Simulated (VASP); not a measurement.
A run of VASP 6.6.1 is set up as follows.

Contents of INCAR:

```
SYSTEM = TiO
PREC = Accurate
ENCUT = 600
EDIFF = 1E-6
ISMEAR = -1
SIGMA = 0.05
LREAL = .False.
LASPH = .True.
NELM = 120
ALGO = Normal
ISIF = 2
LWAVE = .False.
LCHARG = .False.
GGA = PE
NBANDS = 16
GGA_COMPAT = .False.
```

KPOINTS

```
regular mesh
0
Gamma
  9 9 9
  0 0 0
```

File POSCAR:

```
TiO
1.0
    0.0000000000      2.5177214082      2.5177214082
    2.5177214082      0.0000000000      2.5177214082
    2.5177214082      2.5177214082      0.0000000000
Ti O
1 1
Direct
    0.0000000000      0.0000000000      0.0000000000
    0.2500000000      0.2500000000      0.2500000000
```

Potentials or basis: VASP PAW PBE potentials, release 64 (Ti_sv, O).

Command:

```bash
$ cat potpaw_PBE.64/Ti_sv/POTCAR potpaw_PBE.64/O/POTCAR > POTCAR
$ mpirun -np 1 vasp_std > vasp.out
```

(1) Estimate the band gap on the k mesh.

(2) Predict the pressure.

## Answers

(1) zero (bands 9 and 10 overlap by 0.35 eV).

(2) -24.5 GPa.

Caveat: the cell stands under tension; semilocal functionals often make such compounds metallic where correlation or magnetic order opens a gap, which also shifts bond lengths.

Timing: the PBE single point behind this (2 atoms in its input) took 16 s (wall time) on one MPI rank of Intel Xeon (Emerald Rapids). The host was shared, so the time is rough.
